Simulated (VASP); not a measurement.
Set up this calculation in VASP 6.6.1, as the native input.

```
Task                   : single point
Functional             : PBE
Potentials or basis    : VASP PAW PBE potentials, release 64 (Cd, Te)
Cutoff                 : 520 eV
k mesh                 : 10 × 10 × 10
Occupations            : gaussian, width 0.05 eV
Spin                   : non-collinear spin, zero start, spin-orbit coupling
Starting moments       : [[0.0, 0.0, 0.0], [0.0, 0.0, 0.0]] μB
Dipole correction      : no
Further INCAR settings : ALGO = Normal; EDIFF = 1e-07; NBANDS = 30
```

The structure of CdTe lies in POSCAR:

```
CdTe
1.0
    0.0000000000      3.3094743502      3.3094743502
    3.3094743502      0.0000000000      3.3094743502
    3.3094743502      3.3094743502      0.0000000000
Cd Te
1 1
Direct
    0.0000000000      0.0000000000      0.0000000000
    0.2681297673      0.2318702327      0.2681297673
```

This cell differs from its parent crystal: atom 2 (Te) moved 0.12 Å along y.

The input as run:

INCAR

```
ALGO = Normal
EDIFF = 1E-7
ENCUT = 520
GGA = PE
GGA_COMPAT = F
ISIF = 2
ISMEAR = 0
LASPH = T
LCHARG = F
LNONCOLLINEAR = T
LORBIT = 11
LORBMOM = T
LREAL = F
LSORBIT = T
LWAVE = F
MAGMOM = 0 0 0 0 0 0
NBANDS = 30
NELM = 150
PREC = Accurate
SIGMA = 0.05
```

KPOINTS

```
k-points
0
Gamma
  10 10 10
```

Potentials or basis: VASP PAW PBE potentials, release 64 (Cd, Te).

Command:

```bash
$ cat potpaw_PBE.64/Cd/POTCAR potpaw_PBE.64/Te/POTCAR > POTCAR
$ mpirun -np 1 vasp_ncl > vasp.out
```

Results of the run:

```json
{
  "Pressure": "0.3 GPa",
  "Largest force": "0.451 eV/Å",
  "Net moment": "0.00 μB per cell",
  "Valence electrons inside the program's atomic spheres": "Cd 10.28; Te 3.40"
}
```

Caveat: the cell differs from its parent crystal (atom 2 (Te) moved 0.12 Å along y).

Wall time 31 min on 1 thread of Oxide Virtual Turin-like Processor (shared host), peak memory 1 GiB.
